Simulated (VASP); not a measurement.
# TiO2 in VASP: a series of runs

TiO2 is run at these levels: PBE+D3(BJ); tasks: single point.

All numbers are computed with VASP 6.6.1; they aren't measurements. Logs are shortened: lines on timing, memory, paths and dates and some standing lists are left out, and cuts for length are marked.

## Step 1: The cell of the first run

The cell holds a slab with vacuum, 3 atoms: a = 3.076 Å, b = 3.076 Å, c = 32.000 Å, α = 90.00°, β = 90.00°, γ = 120.00°.

## Step 2: Single point, PBE+D3(BJ)

Contents of INCAR:

```
PREC = Accurate
ENCUT = 520
EDIFF = 1E-6
ISMEAR = 0
SIGMA = 0.02
LREAL = False
LASPH = True
NELM = 120
ALGO = Normal
ISIF = 2
LWAVE = False
LCHARG = True
LDIPOL = True
IDIPOL = 3
DIPOL = 0.5 0.5 0.500
GGA = PE
IVDW = 12
LELF = True
LVHAR = True
LVACPOTAV = True
NBANDS = 19
GGA_COMPAT = False
NELMDL = -8
```

Contents of KPOINTS:

```
Automatic mesh
0
Gamma
  9 9 1
```

Contents of POSCAR:

```
TiO2
1.0
    3.0760000000      0.0000000000      0.0000000000
   -1.5380000000      2.6638941420      0.0000000000
    0.0000000000      0.0000000000     32.0000000000
Ti O
1 2
Direct
    0.0000000000      0.0000000000      0.5000000000
    0.3333333333      0.6666666667      0.5322500000
    0.6666666667      0.3333333333      0.4677500000
```

Potentials or basis: VASP PAW PBE potentials, release 64 (Ti_sv, O).

Run with:

```
cat potpaw_PBE.64/Ti_sv/POTCAR potpaw_PBE.64/O/POTCAR > POTCAR
mpirun -np 1 vasp_std > vasp.out
```

OUTCAR:

```text
PREC = Accurate
   ENCUT = 520
   EDIFF = 1E-6
   ISMEAR = 0
   LREAL = False
   LASPH = True
   NELM = 120
   ISIF = 2
   GGA = PE
   IVDW = 12
   NELMDL = -8
 IVDW          = 12

 ion  position               nearest neighbor table
   1  0.000  0.000  0.500-   2 2.05   3 2.05   2 2.05   3 2.05   3 2.05   2 2.05
   2  0.333  0.667  0.532-   1 2.05   1 2.05   1 2.05
   3  0.667  0.333  0.468-   1 2.05   1 2.05   1 2.05

  LATTYP: Found a hexagonal cell.
 ALAT       =     3.0760000000
 C/A-ratio  =    10.4031209363

  Lattice vectors:

 A1 = (   3.0760000000,   0.0000000000,   0.0000000000)
 A2 = (  -1.5380000000,   2.6638941420,   0.0000000000)
 A3 = (   0.0000000000,   0.0000000000,  32.0000000000)

Analysis of symmetry for initial positions (statically):
=====================================================================
 Subroutine PRICEL returns:
 Original cell was already a primitive cell.

 Routine SETGRP: Setting up the symmetry group for a
 hexagonal supercell.

 Subroutine GETGRP returns: Found 12 space group operations
 (whereof 12 operations were pure point group operations)
 out of a pool of 24 trial point group operations.

The static configuration has the point symmetry D_3d.

Analysis of symmetry for dynamics (positions and initial velocities):
=====================================================================
 Subroutine PRICEL returns:
 Original cell was already a primitive cell.

 Routine SETGRP: Setting up the symmetry group for a
 hexagonal supercell.

 Subroutine GETGRP returns: Found 12 space group operations
 (whereof 12 operations were pure point group operations)
 out of a pool of 24 trial point group operations.

The dynamic configuration has the point symmetry D_3d.

 Subroutine INISYM returns: Found 12 space group operations
 (whereof 12 operations are pure point group operations),
 and found     1 'primitive' translations

----------------------------------------------------------------------------------------

                                     Primitive cell

  volume of cell :     262.2124

  direct lattice vectors                    reciprocal lattice vectors
     3.076000000  0.000000000  0.000000000     0.325097529  0.187695146  0.000000000
    -1.538000000  2.663894142  0.000000000     0.000000000  0.375390292  0.000000000
     0.000000000  0.000000000 32.000000000     0.000000000  0.000000000  0.031250000

  length of vectors
     3.076000000  3.076000000 32.000000000     0.375390292  0.375390292  0.031250000

[... 77 lines left out ...]
   POTIM  = 0.5000    time-step for ionic-motion
   TEBEG  =    0.0;   TEEND  =   0.0 temperature during run
   PSTRESS=    0.0 pullay stress
   NELECT =      24.0000    total number of electrons
   NUPDOWN=      -1.0000    fix difference up-down
   EMIN   =  10.00;   EMAX   =-10.00  energy-range for DOS
   EFERMI =   0.00;   METHOD = LEGACY
   ISMEAR =     0;   SIGMA  =   0.02  broadening in eV -4-tet -1-fermi 0-gaus
   EFERMI_NEDOS =   21; number of points for ismear=-14 and -15
   IALGO  =     38    algorithm
   IMIX   =      4    mixing-type and parameters
     AMIX     =   0.40;   BMIX     =  1.00
     AMIX_MAG =   1.60;   BMIX_MAG =  1.00
  volume/ion in A,a.u.               =      87.40       589.83
  Fermi-wavevector in a.u.,A,eV,Ry     =   0.737781  1.394204  7.405935  0.544321
  Thomas-Fermi vector in A             =   1.831545
   LORBIT       =      0    0 simple, 1 ext, 2 COOP (PROOUT), +10 PAW based schemes
   GGA     = PE    functional components
   LHFCALC =     F    Hartree Fock is set to
   AEXX    =    0.0000 exact exchange contribution
   IVDW    =    12    specifies the selected vdW correction
   LEPSILON=     F    determine dielectric tensor
   LRPA    =     F    only Hartree local field effects (RPA)
 non-spin polarized calculation
 Gauss-broadening in eV      SIGMA  =   0.02
  energy-cutoff  :      520.00
  volume of cell :      262.21
 maximum number of plane-waves:      7077
 NGX is ok and might be reduce to    24
   NGX = 11   NGY = 11   NGZ =119

 dipolmoment           0.000000      0.000000      0.000000 electrons x Angstroem

 number of electron      24.0000005 magnetization

 dipolmoment           0.000000      0.000000     -0.000000 electrons x Angstroem

 Free energy of the ion-electron system (eV)
  ---------------------------------------------------
  ext. energy  EPLUGINS =         0.00000000
  ---------------------------------------------------
  free energy    TOTEN  =       -26.26027146 eV

  energy without entropy =      -26.26027146  energy(sigma->0) =      -26.26027146

 E-fermi :  -6.8555     XC(G=0):  -1.7732

 val. band max:       -6.9518492271   @ k =   0.2222   0.0000   0.0000
 cond. band min:      -4.5319567537   @ k =   0.0000   0.0000   0.0000
 fundamental gap:      2.4198924734
 Fermi energy:        -6.8555235540

 k-point     1 :       0.0000    0.0000    0.0000
  band No.  band energies     occupation
      1     -63.6301      2.00000
      2     -39.8474      2.00000
      3     -39.6259      2.00000
      4     -39.6259      2.00000
      5     -23.8779      2.00000
      6     -22.5207      2.00000
[... 241 lines left out ...]
      6     -22.8248      2.00000
[... 11 lines left out ...]
     18       6.5208      0.00000
     19       6.7953      0.00000

------------------------ aborting loop because EDIFF is reached ----------------------------------------

 vacuum level on the upper side and lower side of the slab       (xc-potential included)        -0.097        -0.097

 Edisp (eV)   -0.37504

 E8    (eV) :    -0.1562

  FORCE on cell =-STRESS in cart. coord.  units (eV):
  Direction    XX          YY          ZZ          XY          YZ          ZX
  --------------------------------------------------------------------------------------
  -------------------------------------------------------------------------------------
  Total      -4.75599    -4.75599    -3.51184    -0.00000    -0.00000     0.00000
  in kB     -29.06015   -29.06015   -21.45815    -0.00000    -0.00000     0.00000
  external pressure =      -26.53 kB  Pullay stress =        0.00 kB

 VOLUME and BASIS-vectors are now :
 -----------------------------------------------------------------------------
  energy-cutoff  :      520.00
  volume of cell :      262.21
      direct lattice vectors                 reciprocal lattice vectors
     3.076000000  0.000000000  0.000000000     0.325097529  0.187695146  0.000000000
    -1.538000000  2.663894142  0.000000000     0.000000000  0.375390292  0.000000000
     0.000000000  0.000000000 32.000000000     0.000000000  0.000000000  0.031250000

 POSITION                                       TOTAL-FORCE (eV/Angst)
 -----------------------------------------------------------------------------------
      0.00000      0.00000     16.00000        -0.000000      0.000000      0.000000
     -0.00000      1.77593     17.03200         0.000000      0.000000     -1.677766
      1.53800      0.88796     14.96800        -0.000000     -0.000000      1.677766
 -----------------------------------------------------------------------------------
    total drift:                               -0.000000      0.000000      0.000000

  FREE ENERGIE OF THE ION-ELECTRON SYSTEM (eV)
  ---------------------------------------------------
  free  energy   TOTEN  =       -26.6353129416 eV

  energy  without entropy=      -26.6353129416  energy(sigma->0) =      -26.63531294

 vacuum level on the upper side and lower side of the slab         1.536         1.536
```

OSZICAR:

```text
N       E                     dE             d eps       ncg     rms          rms(c)
DAV:   1     0.218147905148E+03    0.21815E+03   -0.11254E+04   560   0.965E+02
DAV:   2     0.267876912152E+01   -0.21547E+03   -0.20431E+03   626   0.264E+02
DAV:   3    -0.335612209475E+02   -0.36240E+02   -0.36093E+02   705   0.113E+02
[... 20 lines left out ...]
DAV:  24    -0.262602655110E+02   -0.26276E-04   -0.51853E-06   544   0.149E-02    0.468E-03
DAV:  25    -0.262602669912E+02   -0.14802E-05   -0.18959E-07   352   0.347E-03    0.444E-03
DAV:  26    -0.262602694890E+02   -0.24978E-05   -0.20543E-07   332   0.310E-03    0.290E-03
DAV:  27    -0.262602708415E+02   -0.13526E-05   -0.44370E-07   348   0.414E-03    0.468E-04
DAV:  28    -0.262602714578E+02   -0.61630E-06   -0.85837E-08   323   0.200E-03
   1 F= -.26635313E+02 E0= -.26635313E+02  d E =-.708520E-13
```

stdout:

```text
POSCAR found type information on POSCAR TiO
 POSCAR found :  2 types and       3 ions
 scaLAPACK will be used
 LDA part: xc-table for (Slater+PW92), standard interpolation
 POSCAR, INCAR and KPOINTS ok, starting setup
 FFT: planning ... GRIDC
 FFT: planning ... GRID_SOFT
 FFT: planning ... GRID
 WAVECAR not read
 entering main loop
```

Wall time 84 s (1 thread of Intel Xeon (Emerald Rapids), shared host); peak memory 0.36 GiB.

What came out:

| Quantity | Value |
| --- | --- |
| Free energy | -26.6353 eV |
| Largest force | 1.678 eV/Å |
| Band gap on the k mesh | 2.42 eV (least direct gap 2.56 eV) |
| Dispersion energy per atom | -0.125 eV |
| Ionisation potential of the upper face | 8.49 eV |

Forces on the atoms (eV/Å):
```
Ti   0.000  0.000  0.000
O    0.000  0.000 -1.678
O    0.000  0.000  1.678
```

## Step 3: Single point, PBE+D3(BJ)

This run uses another cell than the first one.

Contents of INCAR:

```
SYSTEM = TiO2
PREC = Accurate
ENCUT = 520
EDIFF = 1E-6
ISMEAR = 0
SIGMA = 0.02
LREAL = .FALSE.
LASPH = .TRUE.
NELM = 120
ALGO = Normal
ISIF = 2
LWAVE = .FALSE.
LCHARG = .TRUE.
LDIPOL = .TRUE.
IDIPOL = 3
DIPOL = 0.5 0.5 0.500
GGA = PE
IVDW = 12
LELF = .TRUE.
LVHAR = .TRUE.
LVACPOTAV = .TRUE.
NBANDS = 19
GGA_COMPAT = .FALSE.
NELMDL = -8
```

Contents of KPOINTS:

```
regular mesh
0
G
  9 9 1
  0 0 0
```

Contents of POSCAR:

```
TiO2
1.0
    2.8780000000      0.0000000000      0.0000000000
   -1.4390000000      2.4924211121      0.0000000000
    0.0000000000      0.0000000000     32.0000000000
Ti O
1 2
Direct
    0.0000000000      0.0000000000      0.5000000000
    0.3333333333      0.6666666667      0.5283125000
    0.6666666667      0.3333333333      0.4716875000
```

Potentials or basis: VASP PAW PBE potentials, release 64 (Ti_sv, O).

Run with:

```
cat potpaw_PBE.64/Ti_sv/POTCAR potpaw_PBE.64/O/POTCAR > POTCAR
mpirun -np 1 vasp_std > vasp.out
```

Wall time 1.9 min (1 thread of Intel Xeon 8481C, shared host); peak memory 0.38 GiB.

Results (log left out):

```yaml
Free_energy: -26.5039 eV
Largest_force: 2.566 eV/Å
Band_gap_on_the_k_mesh: 3.09 eV (least direct gap 3.22 eV)
Dispersion_energy_per_atom: -0.146 eV
Ionisation_potential_of_the_upper_face: 8.17 eV
```

Forces on the atoms (eV/Å):
```
Ti   0.000  0.000  0.000
O    0.000  0.000  2.566
O    0.000  0.000 -2.566
```

Levels at points of the mesh, in eV from the valence-band top:
```csv
k point,band 10,band 11,band 12,band 13,band 14,band 15
"(0.00, 0.00, 0.00)",-0.87,-0.13,-0.13,3.09,3.09,5.25
```

## Step 4: Single point, PBE+D3(BJ)

This run uses another cell than the first one.

Contents of INCAR:

```
  ALGO = Normal
  DIPOL = 0.5 0.5 0.500
  EDIFF = 1E-6
  ENCUT = 520
  GGA = PE
  GGA_COMPAT = F
  IDIPOL = 3
  ISIF = 2
  ISMEAR = 0
  IVDW = 12
  LASPH = T
  LCHARG = F
  LDIPOL = T
  LREAL = F
  LWAVE = F
  NBANDS = 19
  NELM = 120
  NELMDL = -8
  PREC = Accurate
  SIGMA = 0.02
```

Contents of KPOINTS:

```
k-points
0
Gamma
  9 9 1
```

Contents of POSCAR:

```
TiO2
1.0
    2.8280000000      0.0000000000      0.0000000000
   -1.4140000000      2.4491198419      0.0000000000
    0.0000000000      0.0000000000     32.0000000000
Ti O
1 2
Direct
    0.0000000000      0.0000000000      0.5000000000
    0.3333333333      0.6666666667      0.5315937500
    0.6666666667      0.3333333333      0.4684062500
```

Run with:

```
cat potpaw_PBE.64/Ti_sv/POTCAR potpaw_PBE.64/O/POTCAR > POTCAR
mpirun -np 1 vasp_std > vasp.out
```

It took 2.6 min on 1 thread of Intel Xeon 8481C, shared host; peak memory 0.39 GiB.

The run converged. Its results:

```
Free energy                : -26.5985 eV
Largest force              : 0.566 eV/Å
Band gap on the k mesh     : 3.06 eV (least direct gap 3.12 eV)
Dispersion energy per atom : -0.150 eV
```

Forces on the atoms (eV/Å):
```
Ti   0.000  0.000  0.000
O    0.000  0.000  0.566
O    0.000  0.000 -0.566
```

Levels at points of the mesh, in eV from the valence-band top:
| k point | band 10 | band 11 | band 12 | band 13 | band 14 | band 15 |
| --- | --- | --- | --- | --- | --- | --- |
| (0.00, 0.00, 0.00) | -0.81 | 0.00 | 0.00 | 3.12 | 3.12 | 4.82 |

## Step 5: Single point, PBE+D3(BJ)

Contents of INCAR:

```
ALGO     = Normal         # electronic algorithm
DIPOL    = 0.5 0.5 0.500
EDIFF    = 1E-6           # SCF threshold, eV
ENCUT    = 520            # plane-wave cutoff, eV
GGA      = PE             # functional
GGA_COMPAT= False        
IDIPOL   = 3            
ISIF     = 2              # what is computed and relaxed
ISMEAR   = 0              # smearing method
IVDW     = 12             # dispersion correction
LASPH    = True           # aspherical terms in the spheres
LCHARG   = True           # write CHGCAR
LDIPOL   = True         
LELF     = True           # ELF
LREAL    = False          # projectors in reciprocal space
LVACPOTAV= True         
LVHAR    = True         
LWAVE    = False          # write WAVECAR
NBANDS   = 19             # bands
NELM     = 120            # most SCF steps
NELMDL   = -8           
PREC     = Accurate       # precision mode
SIGMA    = 0.02           # smearing width, eV
```

KPOINTS is that of step 4.

Contents of POSCAR:

```
TiO2
1.0
    3.0760000000      0.0000000000      0.0000000000
   -1.5380000000      2.6638941420      0.0000000000
    0.0000000000      0.0000000000     32.0000000000
Ti O
1 2
Direct
    0.0000000000      0.0000000000      0.5000000000
    0.3333333333      0.6666666667      0.5302812500
    0.6666666667      0.3333333333      0.4697187500
```

Potentials or basis: VASP PAW PBE potentials, release 64 (Ti_sv, O).

Run with:

```
cat potpaw_PBE.64/Ti_sv/POTCAR potpaw_PBE.64/O/POTCAR > POTCAR
mpirun -np 1 vasp_std > vasp.out
```

OUTCAR:

```text
EDIFF = 1E-6
   ENCUT = 520
   GGA = PE
   ISIF = 2
   ISMEAR = 0
   IVDW = 12
   LASPH = True
   LREAL = False
   NELM = 120
   NELMDL = -8
   PREC = Accurate
 IVDW          = 12

 ion  position               nearest neighbor table
   1  0.000  0.000  0.500-   2 2.02   3 2.02   2 2.02   3 2.02   3 2.02   2 2.02
   2  0.333  0.667  0.530-   1 2.02   1 2.02   1 2.02
   3  0.667  0.333  0.470-   1 2.02   1 2.02   1 2.02

  LATTYP: Found a hexagonal cell.
 ALAT       =     3.0760000000
 C/A-ratio  =    10.4031209363

  Lattice vectors:

[... 449 lines left out ...]
  FORCE on cell =-STRESS in cart. coord.  units (eV):
  Direction    XX          YY          ZZ          XY          YZ          ZX
  --------------------------------------------------------------------------------------
  -------------------------------------------------------------------------------------
  Total      -3.70687    -3.70687    -1.32612    -0.00000     0.00000    -0.00000
  in kB     -22.64979   -22.64979    -8.10286    -0.00000     0.00000    -0.00000
  external pressure =      -17.80 kB  Pullay stress =        0.00 kB

 VOLUME and BASIS-vectors are now :
 -----------------------------------------------------------------------------
  energy-cutoff  :      520.00
  volume of cell :      262.21
      direct lattice vectors                 reciprocal lattice vectors
     3.076000000  0.000000000  0.000000000     0.325097529  0.187695146  0.000000000
    -1.538000000  2.663894142  0.000000000     0.000000000  0.375390292  0.000000000
     0.000000000  0.000000000 32.000000000     0.000000000  0.000000000  0.031250000

 POSITION                                       TOTAL-FORCE (eV/Angst)
 -----------------------------------------------------------------------------------
      0.00000      0.00000     16.00000         0.000000      0.000000      0.000000
     -0.00000      1.77593     16.96900        -0.000000      0.000000     -0.659945
      1.53800      0.88796     15.03100        -0.000000     -0.000000      0.659945
 -----------------------------------------------------------------------------------
    total drift:                                0.000000      0.000000      0.000000

  FREE ENERGIE OF THE ION-ELECTRON SYSTEM (eV)
  ---------------------------------------------------
  free  energy   TOTEN  =       -26.7836290632 eV

  energy  without entropy=      -26.7836290632  energy(sigma->0) =      -26.78362906

 vacuum level on the upper side and lower side of the slab         1.507         1.507
```

stdout:

```text
POSCAR found type information on POSCAR TiO
 POSCAR found :  2 types and       3 ions
 scaLAPACK will be used
 LDA part: xc-table for (Slater+PW92), standard interpolation
 POSCAR, INCAR and KPOINTS ok, starting setup
 FFT: planning ... GRIDC
 FFT: planning ... GRID_SOFT
 FFT: planning ... GRID
 WAVECAR not read
 entering main loop
```

Run time: 1.7 min. Hardware: 1 thread of Intel Xeon (Emerald Rapids), shared host; peak memory 0.36 GiB.

What came out:

| Item | Value |
| --- | --- |
| Free energy | -26.7836 eV |
| Largest force | 0.660 eV/Å |
| Band gap on the k mesh | 2.47 eV (least direct gap 2.67 eV) |
| Dispersion energy per atom | -0.126 eV |
| Ionisation potential of the upper face | 8.26 eV |

Forces on the atoms (eV/Å):
```
Ti   0.000  0.000  0.000
O    0.000  0.000 -0.660
O    0.000  0.000  0.660
```

## Step 6: Overview

| cell | gap on the mesh (eV) | largest force (eV/Å) |
| --- | --- | --- |
| a = 3.076, b = 3.076, c = 32.000 Å, angles 90.0, 90.0, 120.0°, 3 atoms, atomic positions A | 2.42 | 1.68 |
| a = 2.878, b = 2.878, c = 32.000 Å, angles 90.0, 90.0, 120.0°, 3 atoms, atomic positions B | 3.09 | 2.57 |
| a = 2.828, b = 2.828, c = 32.000 Å, angles 90.0, 90.0, 120.0°, 3 atoms, atomic positions C | 3.06 | 0.57 |
| a = 3.076, b = 3.076, c = 32.000 Å, angles 90.0, 90.0, 120.0°, 3 atoms, atomic positions D | 2.47 | 0.66 |

Alike in all rows: task single point; level PBE+D3(BJ); potentials or basis VASP PAW PBE potentials, release 64 (Ti_sv, O); no spin polarisation; k mesh 9 × 9 × 1; cutoff (eV) 520; smearing gaussian 0.02 eV.

Total energies depend on the potentials used, so only differences within one code and one set of settings carry meaning.
